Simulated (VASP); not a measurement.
# Sb (R-3) in VASP: further runs

Runs on Sb. Level: PBE. Tasks: single point.

Program: VASP 6.6.1. These are calculated values, not measurements. Logs are shortened: lines on timing, memory, paths and dates and some standing lists are left out, and cuts for length are marked.

## 1. The cell of the first run

Symmetry: R-3, No. 148, trigonal system. Conventional cell: a = 11.070 Å, b = 11.070 Å, c = 5.809 Å, α = 90.00°, β = 90.00°, γ = 120.00°. Within 3.8 Å of Sb (site symmetry 1) lie 5 Sb at 2.88 to 3.65 Å.

## 2. Single point, PBE (34.25 Å³/atom)

INCAR

```
PREC = Accurate
ENCUT = 520
EDIFF = 1E-6
ISMEAR = 0
SIGMA = 0.02
LREAL = F
LASPH = T
NELM = 80
ALGO = Normal
ISIF = 2
LWAVE = F
LCHARG = F
GGA = PE
NBANDS = 24
```

KPOINTS

```
regular mesh
0
Gamma
  6 6 6
```

POSCAR

```
Sb
1.0
    5.5350061906      3.1956373141      1.9362457054
   -5.5350061906      3.1956373141      1.9362457054
    0.0000000000     -6.3912746282      1.9362457055
Sb
6
Direct
    0.4364202672      0.2637061646      0.9894655443
    0.9894655443      0.4364202672      0.2637061646
    0.2637061646      0.9894655443      0.4364202672
    0.5635797328      0.7362938354      0.0105344557
    0.0105344557      0.5635797328      0.7362938354
    0.7362938354      0.0105344557      0.5635797328
```

Potentials or basis: VASP PAW PBE potentials, release 64 (Sb).

Command:

```sh
$ cat potpaw_PBE.64/Sb/POTCAR > POTCAR
$ mpirun -np 1 vasp_std > vasp.out
```

OUTCAR:

```text
PREC = Accurate
   ENCUT = 520
   EDIFF = 1E-6
   ISMEAR = 0
   LREAL = F
   LASPH = T
   NELM = 80
   ISIF = 2
   GGA = PE

 ion  position               nearest neighbor table
   1  0.436  0.264  0.989-   4 2.88   2 2.92   3 2.92   5 3.65   6 3.65
   2  0.989  0.436  0.264-   5 2.88   3 2.92   1 2.92   4 3.65   6 3.65
   3  0.264  0.989  0.436-   6 2.88   2 2.92   1 2.92   4 3.65   5 3.65
   4  0.564  0.736  0.011-   1 2.88   5 2.92   6 2.92   2 3.65   3 3.65
   5  0.011  0.564  0.736-   2 2.88   6 2.92   4 2.92   1 3.65   3 3.65
   6  0.736  0.011  0.564-   3 2.88   5 2.92   4 2.92   1 3.65   2 3.65

  LATTYP: Found a trigonal (rhomboedric) cell.
 ALAT       =     6.6781313857
 COS(alpha) =    -0.3739037196

  Lattice vectors:

 A1 = (   5.5350061906,   3.1956373141,   1.9362457054)
 A2 = (  -5.5350061906,   3.1956373141,   1.9362457054)
 A3 = (   0.0000000000,  -6.3912746282,   1.9362457055)

Analysis of symmetry for initial positions (statically):
=====================================================================
 Subroutine PRICEL returns:
 Original cell was already a primitive cell.

 Routine SETGRP: Setting up the symmetry group for a
 trigonal (rhombohedral) supercell.

 Subroutine GETGRP returns: Found  6 space group operations
 (whereof  6 operations were pure point group operations)
 out of a pool of 12 trial point group operations.

The static configuration has the point symmetry S_6 .

Analysis of symmetry for dynamics (positions and initial velocities):
=====================================================================
 Subroutine PRICEL returns:
 Original cell was already a primitive cell.

 Routine SETGRP: Setting up the symmetry group for a
 trigonal (rhombohedral) supercell.

 Subroutine GETGRP returns: Found  6 space group operations
 (whereof  6 operations were pure point group operations)
 out of a pool of 12 trial point group operations.

The dynamic configuration has the point symmetry S_6 .

 Subroutine INISYM returns: Found  6 space group operations
 (whereof  6 operations are pure point group operations),
 and found     1 'primitive' translations

----------------------------------------------------------------------------------------

                                     Primitive cell

  volume of cell :     205.4884

  direct lattice vectors                    reciprocal lattice vectors
     5.535006191  3.195637314  1.936245705     0.090334136  0.052154438  0.172154460
[... 97 lines left out ...]
   NSW    =      0    number of steps for IOM
   IBRION =     -1    ionic relax: 0-MD 1-quasi-New 2-CG
   NFREE  =      0    steps in history (QN), initial steepest desc. (CG)
   ISIF   =      2    stress and relaxation
   ISYM   =      2    0-nonsym 1-usesym 2-fastsym
   POTIM  = 0.5000    time-step for ionic-motion
   TEBEG  =    0.0;   TEEND  =   0.0 temperature during run
   PSTRESS=    0.0 pullay stress
   NELECT =      30.0000    total number of electrons
   NUPDOWN=      -1.0000    fix difference up-down
   EMIN   =  10.00;   EMAX   =-10.00  energy-range for DOS
   EFERMI =   0.00;   METHOD = LEGACY
   ISMEAR =     0;   SIGMA  =   0.02  broadening in eV -4-tet -1-fermi 0-gaus
   EFERMI_NEDOS =   21; number of points for ismear=-14 and -15
   IALGO  =     38    algorithm
   IMIX   =      4    mixing-type and parameters
     AMIX     =   0.40;   BMIX     =  1.00
     AMIX_MAG =   1.60;   BMIX_MAG =  1.00
  volume/ion in A,a.u.               =      34.25       231.12
  Fermi-wavevector in a.u.,A,eV,Ry     =   0.862024  1.628990 10.110296  0.743086
  Thomas-Fermi vector in A             =   1.979765
   LORBIT       =      0    0 simple, 1 ext, 2 COOP (PROOUT), +10 PAW based schemes
   GGA     = PE    functional components
   LHFCALC =     F    Hartree Fock is set to
   AEXX    =    0.0000 exact exchange contribution
   IVDW    =     0    specifies the selected vdW correction
   LEPSILON=     F    determine dielectric tensor
   LRPA    =     F    only Hartree local field effects (RPA)
 non-spin polarized calculation
 Gauss-broadening in eV      SIGMA  =   0.02
  energy-cutoff  :      520.00
  volume of cell :      205.49
 maximum number of plane-waves:      5569
 NGX is ok and might be reduce to    50

 number of electron      30.0000001 magnetization

 Free energy of the ion-electron system (eV)
  ---------------------------------------------------
  ext. energy  EPLUGINS =         0.00000000
  ---------------------------------------------------
  free energy    TOTEN  =       -24.41018576 eV

  energy without entropy =      -24.41018576  energy(sigma->0) =      -24.41018576

 E-fermi :   5.6221     XC(G=0):  -8.9115

 val. band max:        5.4906586180   @ k =   0.5000   0.5000   0.5000
 cond. band min:       5.7073195108   @ k =   0.5000   0.5000   0.5000
 fundamental gap:      0.2166608928
 Fermi energy:         5.6220769065

 k-point     1 :       0.0000    0.0000    0.0000
  band No.  band energies     occupation
      1      -6.4461      2.00000
      2      -3.6352      2.00000
      3      -3.3212      2.00000
      4      -3.3212      2.00000
      5      -1.8370      2.00000
      6      -1.8370      2.00000
[... 637 lines left out ...]
     23       9.2423      0.00000
     24       9.8891      0.00000

 [... further k-points ...]

------------------------ aborting loop because EDIFF is reached ----------------------------------------

  FORCE on cell =-STRESS in cart. coord.  units (eV):
  Direction    XX          YY          ZZ          XY          YZ          ZX
  --------------------------------------------------------------------------------------
  -------------------------------------------------------------------------------------
  Total        0.7580136      0.7580136      0.7250131     -0.0000003     -0.0000000      0.0000000
  in kB        5.9101737      5.9101737      5.6528713     -0.0000020     -0.0000000      0.0000000
  external PRESSURE =       5.8244062 kB  Pullay stress =       0.0000000 kB

 VOLUME and BASIS-vectors are now :
 -----------------------------------------------------------------------------
  energy-cutoff  :      520.00
  volume of cell :      205.49
      direct lattice vectors                 reciprocal lattice vectors
     5.535006191  3.195637314  1.936245705     0.090334136  0.052154438  0.172154460
    -5.535006191  3.195637314  1.936245705    -0.090334136  0.052154438  0.172154460
     0.000000000 -6.391274628  1.936245705     0.000000000 -0.104308875  0.172154460

 POSITION                                       TOTAL-FORCE (eV/Angst)
 -----------------------------------------------------------------------------------
      0.95597     -4.08660      3.27147        -0.001396     -0.046063     -0.010676
      3.06111      2.87120      3.27147         0.040590      0.021822     -0.010676
     -4.01708      1.21540      3.27147        -0.039194      0.024241     -0.010676
     -0.95597      4.08660      2.53727         0.001396      0.046063      0.010676
     -3.06111     -2.87120      2.53727        -0.040590     -0.021822      0.010676
      4.01708     -1.21540      2.53727         0.039194     -0.024241      0.010676
 -----------------------------------------------------------------------------------
    total drift:                               -0.000000     -0.000000      0.000000

  FREE ENERGIE OF THE ION-ELECTRON SYSTEM (eV)
  ---------------------------------------------------
  free  energy   TOTEN  =       -24.4101857640 eV

  energy  without entropy=      -24.4101857640  energy(sigma->0) =      -24.41018576
```

OSZICAR:

```text
N       E                     dE             d eps       ncg     rms          rms(c)
DAV:   1     0.142085882968E+03    0.14209E+03   -0.98222E+03  1920   0.978E+02
DAV:   2    -0.127059792659E+02   -0.15479E+03   -0.14658E+03  2352   0.162E+02
DAV:   3    -0.242583658658E+02   -0.11552E+02   -0.11301E+02  2504   0.481E+01
DAV:   4    -0.244538617445E+02   -0.19550E+00   -0.19524E+00  2112   0.701E+00
DAV:   5    -0.244575607288E+02   -0.36990E-02   -0.36987E-02  2760   0.113E+00    0.502E+00
DAV:   6    -0.244277370831E+02    0.29824E-01   -0.16531E-02  2200   0.651E-01    0.305E+00
DAV:   7    -0.244097187011E+02    0.18018E-01   -0.40194E-02  2064   0.100E+00    0.125E-01
DAV:   8    -0.244100546134E+02   -0.33591E-03   -0.22951E-03  2416   0.230E-01    0.560E-02
DAV:   9    -0.244101741614E+02   -0.11955E-03   -0.24387E-04  2160   0.758E-02    0.237E-02
DAV:  10    -0.244101831437E+02   -0.89823E-05   -0.19945E-05  2328   0.211E-02    0.432E-03
DAV:  11    -0.244101852255E+02   -0.20818E-05   -0.45322E-06  2128   0.100E-02    0.210E-03
DAV:  12    -0.244101857640E+02   -0.53853E-06   -0.63361E-07  1304   0.361E-03
   1 F= -.24410186E+02 E0= -.24410186E+02  d E =-.674085E-12
```

Run time: 2.2 min. Hardware: 1 thread of Intel Xeon Platinum 8488C (Sapphire Rapids), shared host; peak memory 0.41 GiB.

Results:

```yaml
Free_energy: -24.4102 eV
Pressure: 0.6 GPa
Largest_force: 0.047 eV/Å
```

Forces in eV/Å, atoms in the order of the input:
```
Sb  -0.001 -0.046 -0.011
Sb   0.041  0.022 -0.011
Sb  -0.039  0.024 -0.011
Sb   0.001  0.046  0.011
Sb  -0.041 -0.022  0.011
Sb   0.039 -0.024  0.011
```

Levels at points of the mesh, in eV from the Fermi level:
```tsv
k point	band 13	band 14	band 15	band 16	band 17	band 18
(0.00, 0.00, 0.00)	-2.15	-0.66	-0.66	1.46	1.46	1.64
(0.50, 0.00, 0.00)	-0.97	-0.74	-0.68	0.60	1.45	1.93
(0.50, 0.50, 0.00)	-1.57	-1.03	-0.98	0.19	0.45	1.36
(0.50, 0.50, 0.50)	-1.87	-0.13	-0.13	0.09	1.59	1.59
```

Caveat: spin-orbit coupling is left out, which moves the levels of the heavy elements.

## 3. Single point, PBE

This run uses another cell than the first one, of 35.31 Å³/atom.

INCAR

```
PREC = Accurate ; ENCUT = 520
EDIFF = 1E-6 ; ISMEAR = 0
SIGMA = 0.02 ; LREAL = F
LASPH = T ; NELM = 100
ALGO = Normal ; ISIF = 2
LWAVE = F ; LCHARG = F
GGA = PE ; NBANDS = 24
```

KPOINTS is that of step 2.

POSCAR

```
Sb
1.0
    5.6089199215      3.2383114265      1.9438666815
   -5.6089199215      3.2383114265      1.9438666815
    0.0000000000     -6.4766228531      1.9438666815
Sb
6
Direct
    0.4392096310      0.2657001353      0.9884310346
    0.9884310346      0.4392096310      0.2657001353
    0.2657001353      0.9884310346      0.4392096310
    0.5607903690      0.7342998647      0.0115689654
    0.0115689654      0.5607903690      0.7342998647
    0.7342998647      0.0115689654      0.5607903690
```

Potentials or basis: VASP PAW PBE potentials, release 64 (Sb).

Command:

```sh
$ cat potpaw_PBE.64/Sb/POTCAR > POTCAR
$ mpirun -np 1 vasp_std > vasp.out
```

It took 2.3 min on 1 thread of Intel Xeon Platinum 8488C (Sapphire Rapids), shared host; peak memory 0.41 GiB.

Results (log left out):

* Free energy: -24.4168 eV
* Pressure: 0.1 GPa
* Largest force: 0.047 eV/Å

Forces on the atoms (eV/Å):
```
Sb  -0.003 -0.045 -0.012
Sb   0.041  0.020 -0.012
Sb  -0.037  0.026 -0.012
Sb   0.003  0.045  0.012
Sb  -0.041 -0.020  0.012
Sb   0.037 -0.026  0.012
```

Levels at points of the mesh, in eV from the Fermi level:
| k point | band 13 | band 14 | band 15 | band 16 | band 17 | band 18 |
| --- | --- | --- | --- | --- | --- | --- |
| (0.00, 0.00, 0.00) | -2.00 | -0.63 | -0.63 | 1.52 | 1.52 | 1.76 |
| (0.50, 0.00, 0.00) | -0.93 | -0.68 | -0.57 | 0.75 | 1.55 | 2.00 |
| (0.50, 0.50, 0.00) | -1.53 | -0.93 | -0.87 | 0.29 | 0.56 | 1.44 |
| (0.50, 0.50, 0.50) | -1.77 | -0.11 | -0.11 | 0.25 | 1.60 | 1.60 |

Caveat: spin-orbit coupling is left out, which moves the levels of the heavy elements.

(Part 1 of 2 ends here.)
